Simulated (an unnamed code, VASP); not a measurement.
## Hf2N in VASP and in the unnamed code

```xyz
6
Lattice="5.2955 0.0000 0.0000 0.0000 5.2955 0.0000 0.0000 0.0000 3.2274" Properties=species:S:1:pos:R:3 pbc="T T T"
Hf    1.5646    1.5646    0.0000
Hf    3.7309    3.7309    0.0000
Hf    4.2124    1.0831    1.6137
Hf    1.0831    4.2124    1.6137
N     0.0000    0.0000    0.0000
N     2.6478    2.6478    1.6137
```

Alike in both runs: functional PBEsol; k mesh 8 × 8 × 12; occupations gaussian, width 0.1 eV; no spin polarisation.

The unnamed code relaxed the structure, and its values are those at the end. VASP's run is a single point on that final structure, the one shown.

|  | VASP | unnamed code |
| --- | --- | --- |
| version | VASP 6.6.1 | unnamed code |
| potentials or method | VASP PAW PBE potentials, release 64 (Hf_pv, N) | scalar-relativistic, plane waves, PAW |
| plane-wave cutoff (eV) | 520 | 420 |
| valence electrons in the cell | 50 | 114 |

The unnamed code gave:

| Quantity | Value |
| --- | --- |
| gap on the k mesh at the Fermi level (eV) | none |
| pressure (GPa) | 0.0 |

Estimate VASP's values.

gap on the k mesh at the Fermi level (eV): none; pressure (GPa): -1.0.

VASP's potentials were made for PBE, not for PBEsol. A gap of «none» marks a metal or a gap that the smearing closes. VASP's potentials hold 50 valence electrons a cell and the unnamed code's 114, so a difference there can come from the potentials and not from the codes.

Spin-orbit coupling is off throughout.

Cost of the runs:

|  | VASP | unnamed code |
| --- | --- | --- |
| wall time | not given | 249 s |
| run on | 1 core | 1 thread |
| processor | Intel Xeon Platinum 8488C (Sapphire Rapids) | Arm Neoverse V1 |
| launch command | `mpirun -np 1 vasp_std > vasp.out` | `dft run input.yaml --threads 1 --pin off --max-ram 2560MiB --backend cpu --events-out ev --progress --plain --runs-dir out` |

Each run was timed once on a host shared with other jobs, which can slow it. The unnamed code's time covers its whole relaxation, of 5 steps. The unnamed code was a development build. These times show the scale of the cost.
